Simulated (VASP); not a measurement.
Input of a VASP 6.6.1 run:

Contents of POSCAR:

```
Cu
1.0
    0.0000000000      1.7895902800      1.7895902800
    1.7895902800      0.0000000000      1.7895902800
    1.7895902800      1.7895902800      0.0000000000
Cu
1
Direct
    0.0000000000      0.0000000000      0.0000000000
```

The input INCAR.step1:

```
SYSTEM = Cu
ALGO = Normal
EDIFF = 1E-4
ENCUT = 520
GGA = PE
ISMEAR = 1
LASPH = .True.
LCHARG = .False.
LREAL = .False.
LWAVE = .True.
NBANDS = 12
NELM = 60
PREC = Accurate
SIGMA = 0.1
```

The input INCAR.step2:

```
SYSTEM = Cu
ALGO = Normal
EDIFF = 1E-6
ENCUT = 520
ISIF = 2
ISMEAR = 1
ISTART = 1
LASPH = .True.
LCHARG = .True.
LELF = .True.
LMIXTAU = .True.
LREAL = .False.
LVHAR = .True.
LWAVE = .False.
METAGGA = R2SCAN
NBANDS = 12
NELM = 60
PREC = Accurate
SIGMA = 0.1
```

Contents of KPOINTS:

```
k-points
0
Gamma
  39 39 39
  0 0 0
```

Potentials or basis: VASP PAW PBE potentials, release 64 (Cu).

The run is started by

```bash
$ cat potpaw_PBE.64/Cu/POTCAR > POTCAR
$ cp INCAR.step1 INCAR
$ mpirun -np 1 vasp_std > vasp.out
$ cp INCAR.step2 INCAR
$ mpirun -np 1 vasp_std > vasp.out
```

Question: Predict the band gap on the k mesh.

Answer: Zero (an odd number of electrons rules out a gap without spin polarisation).

Question: What does it give for the pressure?

Answer: 0.1 GPa.

Caveat: the PAW data sets were made with another functional, which shifts forces and pressure a little.

Time and hardware: the r2SCAN single point behind this took 10 min (wall time) on one MPI rank of Intel Xeon Platinum 8259CL (Skylake/Cascade Lake). The host was shared with other jobs, which can slow a run.
